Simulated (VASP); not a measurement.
A run of VASP 6.6.1 is set up as follows.

INCAR

```
ALGO = Normal ; EDIFF = 1E-6
ENCUT = 600 ; GGA_COMPAT = F
ISIF = 2 ; ISMEAR = -1
LASPH = T ; LCHARG = F
LREAL = F ; LWAVE = F
NBANDS = 13 ; NELM = 120
PREC = Accurate ; SIGMA = 0.15
```

File KPOINTS:

```
k-points
0
Gamma
  14 14 14
```

Contents of POSCAR:

```
BePd
1.0
    2.7735279261      0.0000000000      0.0000000000
    0.0000000000      2.7735279261      0.0000000000
    0.0000000000      0.0000000000      2.7735279261
Be Pd
1 1
Direct
    0.0000000000      0.0000000000      0.0000000000
    0.5000000000      0.5000000000      0.5000000000
```

Potentials or basis: VASP PAW LDA potentials, release 64 (Be, Pd).

Command:

```sh
$ cat potpaw_LDA.64/Be/POTCAR potpaw_LDA.64/Pd/POTCAR > POTCAR
$ mpirun -np 1 vasp_std > vasp.out
```

Q: Predict the pressure.

A: 0.7 GPa.

Q: What does it give for the band gap on the k mesh?

A: Zero (bands 6 and 7 overlap by 6.28 eV).

Run time: the LDA single point behind this (2 atoms in its input) took 17 s of wall time on one MPI rank of Intel Xeon (Emerald Rapids). The host was shared with other jobs.
